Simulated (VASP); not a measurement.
# MgO in VASP: single point with PBE

Aim: the single point of MgO with PBE.

All numbers are computed with VASP 6.6.1; they aren't measurements. Logs are shortened: lines on timing, memory, paths and dates and some standing lists are left out, and cuts for length are marked.

## (1) The cell of the first run

The cell holds a slab with vacuum, 6 atoms: a = 3.005 Å, b = 3.005 Å, c = 14.250 Å, α = 90.00°, β = 90.00°, γ = 90.00°.

## (2) Single point, PBE

INCAR reads:

```
SYSTEM = MgO
ALGO     = Normal         ! electronic algorithm
EDIFF    = 1E-6           ! SCF threshold, eV
ENCUT    = 520            ! plane-wave cutoff, eV
GGA      = PE             ! functional
GGA_COMPAT= .FALSE.      
ISIF     = 2              ! what is computed and relaxed
ISMEAR   = -1             ! smearing method
LASPH    = .TRUE.         ! aspherical terms in the spheres
LCHARG   = .FALSE.        ! write CHGCAR
LREAL    = .FALSE.        ! projectors in reciprocal space
LWAVE    = .FALSE.        ! write WAVECAR
NBANDS   = 21             ! bands
NELM     = 120            ! most SCF steps
NELMDL   = -8           
PREC     = Accurate       ! precision mode
SIGMA    = 0.1            ! smearing width, eV
```

KPOINTS reads:

```
Automatic mesh
0
Gamma
  3 3 1
  0.5 0.5 0
```

POSCAR reads:

```
MgO
1.0
    3.0052038200      0.0000000000      0.0000000000
    0.0000000000      3.0052038200      0.0000000000
    0.0000000000      0.0000000000     14.2500000000
Mg O
3 3
Direct
    0.0119818816      0.9823986944      0.3473349518
    0.5049408375      0.4982496755      0.5022784084
    0.0085597493      0.0219279315      0.6488514940
    0.4735002722      0.4890549199      0.3536585298
    0.9952131276      0.0210000963      0.4980191697
    0.5058041319      0.4873686824      0.6498574462
```

Potentials or basis: VASP PAW PBE potentials, release 64 (Mg, O).

The run is started by

```bash
$ cat potpaw_PBE.64/Mg/POTCAR potpaw_PBE.64/O/POTCAR > POTCAR
$ mpirun -np 1 vasp_std > vasp.out
```

OUTCAR:

```text
SYSTEM = MgO
   EDIFF = 1E-6
   ENCUT = 520
   GGA = PE
   ISIF = 2
   ISMEAR = -1
   LASPH = .TRUE.
   LREAL = .FALSE.
   NELM = 120
   NELMDL = -8
   PREC = Accurate

 ion  position               nearest neighbor table
   1  0.012  0.982  0.347-   4 2.03   4 2.06   5 2.15   4 2.20   4 2.22   2 3.03   2 3.05   2 3.08
                             2 3.10
   2  0.505  0.498  0.502-   5 2.06   5 2.10   6 2.10   4 2.12   5 2.15   5 2.20   3 2.94   3 2.95
                             3 3.01   3 3.02   1 3.03   1 3.05   1 3.08   1 3.10
   3  0.009  0.022  0.649-   6 2.05   6 2.06   5 2.15   6 2.19   6 2.21   2 2.94   2 2.95   2 3.01
                             2 3.02
   4  0.474  0.489  0.354-   1 2.03   1 2.06   2 2.12   1 2.20   1 2.22
   5  0.995  0.021  0.498-   2 2.06   2 2.10   3 2.15   1 2.15   2 2.15   2 2.20
   6  0.506  0.487  0.650-   3 2.05   3 2.06   2 2.10   3 2.19   3 2.21

  LATTYP: Found a simple tetragonal cell.
 ALAT       =     3.0052038200
 C/A-ratio  =     4.7417748857

  Lattice vectors:

 A1 = (   3.0052038200,   0.0000000000,   0.0000000000)
 A2 = (   0.0000000000,   3.0052038200,   0.0000000000)
 A3 = (   0.0000000000,   0.0000000000,  14.2500000000)

Analysis of symmetry for initial positions (statically):
=====================================================================
 Subroutine PRICEL returns:
 Original cell was already a primitive cell.

 Routine SETGRP: Setting up the symmetry group for a
 simple tetragonal supercell.

 Subroutine GETGRP returns: Found  1 space group operations
 (whereof  1 operations were pure point group operations)
 out of a pool of 16 trial point group operations.

The static configuration has the point symmetry C_1 .

Analysis of symmetry for dynamics (positions and initial velocities):
=====================================================================
 Subroutine PRICEL returns:
 Original cell was already a primitive cell.

 Routine SETGRP: Setting up the symmetry group for a
 simple tetragonal supercell.

 Subroutine GETGRP returns: Found  1 space group operations
 (whereof  1 operations were pure point group operations)
 out of a pool of 16 trial point group operations.

The dynamic configuration has the point symmetry C_1 .

 Subroutine INISYM returns: Found  1 space group operations
 (whereof  1 operations are pure point group operations),
 and found     1 'primitive' translations

----------------------------------------------------------------------------------------

[... 83 lines left out ...]
   NSW    =      0    number of steps for IOM
   IBRION =     -1    ionic relax: 0-MD 1-quasi-New 2-CG
   NFREE  =      0    steps in history (QN), initial steepest desc. (CG)
   ISIF   =      2    stress and relaxation
   ISYM   =      2    0-nonsym 1-usesym 2-fastsym
   POTIM  = 0.5000    time-step for ionic-motion
   TEBEG  =    0.0;   TEEND  =   0.0 temperature during run
   PSTRESS=    0.0 pullay stress
   NELECT =      24.0000    total number of electrons
   NUPDOWN=      -1.0000    fix difference up-down
   EMIN   =  10.00;   EMAX   =-10.00  energy-range for DOS
   EFERMI =   0.00;   METHOD = LEGACY
   ISMEAR =    -1;   SIGMA  =   0.10  broadening in eV -4-tet -1-fermi 0-gaus
   EFERMI_NEDOS =   21; number of points for ismear=-14 and -15
   IALGO  =     38    algorithm
   IMIX   =      4    mixing-type and parameters
     AMIX     =   0.40;   BMIX     =  1.00
     AMIX_MAG =   1.60;   BMIX_MAG =  1.00
  volume/ion in A,a.u.               =      21.45       144.75
  Fermi-wavevector in a.u.,A,eV,Ry     =   0.935315  1.767488 11.902556  0.874813
  Thomas-Fermi vector in A             =   2.062209
   LORBIT       =      0    0 simple, 1 ext, 2 COOP (PROOUT), +10 PAW based schemes
   GGA     = PE    functional components
   LHFCALC =     F    Hartree Fock is set to
   AEXX    =    0.0000 exact exchange contribution
   IVDW    =     0    specifies the selected vdW correction
   LEPSILON=     F    determine dielectric tensor
   LRPA    =     F    only Hartree local field effects (RPA)
 non-spin polarized calculation
  energy-cutoff  :      520.00
  volume of cell :      128.70
 maximum number of plane-waves:      3484
 NGX is ok and might be reduce to    24
   NGX = 11   NGY = 11   NGZ = 53

 number of electron      24.0000004 magnetization

 Free energy of the ion-electron system (eV)
  ---------------------------------------------------
  ext. energy  EPLUGINS =         0.00000000
  ---------------------------------------------------
  free energy    TOTEN  =       -34.62865199 eV

  energy without entropy =      -34.62865199  energy(sigma->0) =      -34.62865199

 E-fermi :   0.7144     XC(G=0):  -5.9580

 val. band max:       -1.3150916589   @ k =  -0.1667   0.1667   0.0000
 cond. band min:       2.7444813373   @ k =  -0.1667   0.1667   0.0000
 fundamental gap:      4.0595729962
 Fermi energy:         0.7144242310

 k-point     1 :       0.1667    0.1667    0.0000
  band No.  band energies     occupation
      1     -17.5806      2.00000
      2     -17.1485      2.00000
      3     -16.6958      2.00000
      4      -4.1981      2.00000
      5      -3.5999      2.00000
      6      -3.0112      2.00000
[... 109 lines left out ...]
     20      10.1087      0.00000
     21      10.1347      0.00000

------------------------ aborting loop because EDIFF is reached ----------------------------------------

  FORCE on cell =-STRESS in cart. coord.  units (eV):
  Direction    XX          YY          ZZ          XY          YZ          ZX
  --------------------------------------------------------------------------------------
  -------------------------------------------------------------------------------------
  Total       -3.5130173     -3.5828286     -0.0372160     -0.1328685     -0.3567481     -0.3659428
  in kB      -43.7349004    -44.6040079     -0.4633166     -1.6541306     -4.4412937     -4.5557628
  external PRESSURE =     -29.6007416 kB  Pullay stress =       0.0000000 kB

 VOLUME and BASIS-vectors are now :
 -----------------------------------------------------------------------------
  energy-cutoff  :      520.00
  volume of cell :      128.70
      direct lattice vectors                 reciprocal lattice vectors
     3.005203820  0.000000000  0.000000000     0.332756132  0.000000000  0.000000000
     0.000000000  3.005203820  0.000000000     0.000000000  0.332756132  0.000000000
     0.000000000  0.000000000 14.250000000     0.000000000  0.000000000  0.070175439

 POSITION                                       TOTAL-FORCE (eV/Angst)
 -----------------------------------------------------------------------------------
      0.03601      2.95231      4.94952        -0.516165      0.195062      1.133503
      1.51745      1.49734      7.15747        -0.143012      0.259985     -0.558341
      0.02572      0.06590      9.24613        -0.076708     -0.494407     -0.465773
      1.42296      1.46971      5.03963         0.624111      0.054536     -1.172622
      2.99082      0.06311      7.09677         0.119268     -0.579664      0.560062
      1.52004      1.46464      9.26047        -0.007495      0.564489      0.503171
 -----------------------------------------------------------------------------------
    total drift:                                0.000299      0.000009      0.000031

  FREE ENERGIE OF THE ION-ELECTRON SYSTEM (eV)
  ---------------------------------------------------
  free  energy   TOTEN  =       -34.6286519943 eV

  energy  without entropy=      -34.6286519883  energy(sigma->0) =      -34.62865199
```

OSZICAR:

```text
N       E                     dE             d eps       ncg     rms          rms(c)
DAV:   1     0.169236092878E+03    0.16924E+03   -0.10464E+04   210   0.942E+02
DAV:   2    -0.207341063524E+02   -0.18997E+03   -0.18276E+03   272   0.221E+02
DAV:   3    -0.408039585764E+02   -0.20070E+02   -0.19947E+02   260   0.809E+01
[... 14 lines left out ...]
DAV:  18    -0.346285051369E+02   -0.80367E-03   -0.33930E-04   240   0.117E-01    0.121E-02
DAV:  19    -0.346286084120E+02   -0.10328E-03   -0.23371E-05   266   0.398E-02    0.577E-03
DAV:  20    -0.346286453584E+02   -0.36946E-04   -0.47623E-06   250   0.127E-02    0.453E-03
DAV:  21    -0.346286516044E+02   -0.62460E-05   -0.16500E-06   234   0.104E-02    0.984E-04
DAV:  22    -0.346286519943E+02   -0.38996E-06   -0.30840E-07   226   0.373E-03
   1 F= -.34628652E+02 E0= -.34628652E+02  d E =-.607735E-08
```

Wall time 13 s (1 thread of Intel Xeon 6975P-C (Granite Rapids), shared host); peak memory 0.23 GiB.

What came out:

```yaml
Free_energy: -34.6287 eV
Largest_force: 1.329 eV/Å
Band_gap_on_the_k_mesh: 4.06 eV, direct
```

Forces in eV/Å, atoms in the order of the input:
```
Mg  -0.516  0.195  1.134
Mg  -0.143  0.260 -0.558
Mg  -0.077 -0.494 -0.466
O    0.624  0.055 -1.173
O    0.119 -0.580  0.560
O   -0.007  0.564  0.503
```

Caveat: the k points lie up to 0.70 Å⁻¹ apart.
